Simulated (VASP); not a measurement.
A run of VASP 6.6.1 is set up as follows.

The input INCAR:

```
SYSTEM = SrO
AGGAC = 1.0
AGGAX = 1.0
ALDAC = 0.0
ALDAX = 1.0
ALGO = Normal
EDIFF = 1E-7
ENCUT = 520
GGA = B5
ISIF = 2
ISMEAR = -1
IVDW = 12
LASPH = .True.
LCHARG = .False.
LNONCOLLINEAR = .True.
LORBIT = 11
LREAL = .False.
LWAVE = .False.
MAGMOM = 0.5 0 0 0 0 0
NBANDS = 28
NELM = 150
PREC = Accurate
SIGMA = 0.05
VDW_A1 = 0.4298
VDW_A2 = 4.2359
VDW_S6 = 1.0
VDW_S8 = 2.6996
```

Contents of KPOINTS:

```
k-points
0
Gamma
  9 9 9
  0 0 0
```

POSCAR

```
SrO
1.0
    0.0000000000      2.5139118308      2.5139118308
    2.5139118308      0.0000000000      2.5139118308
    2.5139118308      2.5139118308      0.0000000000
Sr O
1 1
Direct
    0.5000000000      0.5000000000      0.5000000000
    0.0000000000      0.0000000000      0.0000000000
```

Potentials or basis: VASP PAW PBE potentials, release 64 (Sr_sv, O).

Command:

```sh
$ cat potpaw_PBE.64/Sr_sv/POTCAR potpaw_PBE.64/O/POTCAR > POTCAR
$ mpirun -np 1 vasp_ncl > vasp.out
```

Problem. Predict the band gap on the k mesh.

Solution. 3.41 eV (least direct gap 3.45 eV).

Problem. What does it give for the pressure?

Solution. 8.1 GPa.

Problem. Estimate the net moment.

Solution. 0.00 μB per cell.

Moments on the atoms (μB; x, y, z):
```
Sr  0.00 0.00 0.00
O   0.00 0.00 0.00
```

Caveat: three body term missing; the cell stands under pressure; the PAW data sets were made with another functional, which shifts forces and pressure a little; an odd mesh through Γ misses points on the zone boundary, where band edges can lie.

Cost: the BLYP+D3(BJ) single point behind this (2 atoms in its input) took 2 min of wall time on one MPI rank of Intel Xeon 6975P-C (Granite Rapids). The host was shared, so the time is rough.
